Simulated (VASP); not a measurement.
Here is a VASP 6.6.1 calculation.

The input POSCAR:

```
BaRe2
1.0
    4.1476139846     -0.0000000026      0.0000000000
   -2.0738069901      3.5919390771      0.0000000000
    0.0000000000      0.0000000000      5.6002833779
Ba Re
1 2
Direct
    0.0000000000      0.0000000000      0.0000000000
    0.3333333333      0.6666666667      0.5000000000
    0.6666666667      0.3333333333      0.5000000000
```

Contents of INCAR.step1:

```
SYSTEM = BaRe2
PREC     = Accurate       ! precision mode
ENCUT    = 610            ! plane-wave cutoff, eV
ISMEAR   = -5             ! smearing method
SIGMA    = 0.1            ! smearing width, eV
LREAL    = .False.        ! projectors in reciprocal space
LASPH    = .True.         ! aspherical terms in the spheres
NELM     = 120            ! most SCF steps
NBANDS   = 27             ! bands
GGA      = PE             ! functional
ALGO     = Normal         ! electronic algorithm
EDIFF    = 1E-5           ! SCF threshold, eV
LWAVE    = .True.         ! write WAVECAR
LCHARG   = .False.        ! write CHGCAR
GGA_COMPAT= .False.
```

The input INCAR.step2:

```
SYSTEM = BaRe2
PREC     = Accurate       ! precision mode
ENCUT    = 610            ! plane-wave cutoff, eV
EDIFF    = 1E-6           ! SCF threshold, eV
ISMEAR   = -5             ! smearing method
SIGMA    = 0.1            ! smearing width, eV
LREAL    = .False.        ! projectors in reciprocal space
LASPH    = .True.         ! aspherical terms in the spheres
NELM     = 120            ! most SCF steps
ALGO     = Normal         ! electronic algorithm
ISIF     = 2              ! what is computed and relaxed
LWAVE    = .False.        ! write WAVECAR
LCHARG   = .False.        ! write CHGCAR
METAGGA  = R2SCAN         ! meta-GGA
LMIXTAU  = .True.       
NBANDS   = 27             ! bands
ISTART   = 1            
GGA_COMPAT= .False.
```

File KPOINTS:

```
regular mesh
0
Gamma
  5 5 5
  0 0 0
```

Potentials or basis: VASP PAW PBE potentials, release 64 (Ba_sv, Re_sv_GW).

Run with:

```sh
$ cat potpaw_PBE.64/Ba_sv/POTCAR potpaw_PBE.64/Re_sv_GW/POTCAR > POTCAR
$ cp INCAR.step1 INCAR
$ mpirun -np 1 vasp_std > vasp.out
$ cp INCAR.step2 INCAR
$ mpirun -np 1 vasp_std > vasp.out
```

Q: Estimate the band gap on the k mesh.

A: Zero (bands 20 and 21 overlap by 1.33 eV).

Q: What does it give for the pressure?

A: 0.2 GPa.

Caveat: the PAW data sets were made with another functional, which shifts forces and pressure a little; spin-orbit coupling is left out, which moves the levels of the heavy elements; tetrahedron occupations give inexact forces and stress in metals.

Timing: the r2SCAN single point behind this (3 atoms in its input) took 2.2 min on one MPI rank of AMD EPYC 9R45 (Zen 5). The host was shared, so the time is rough.
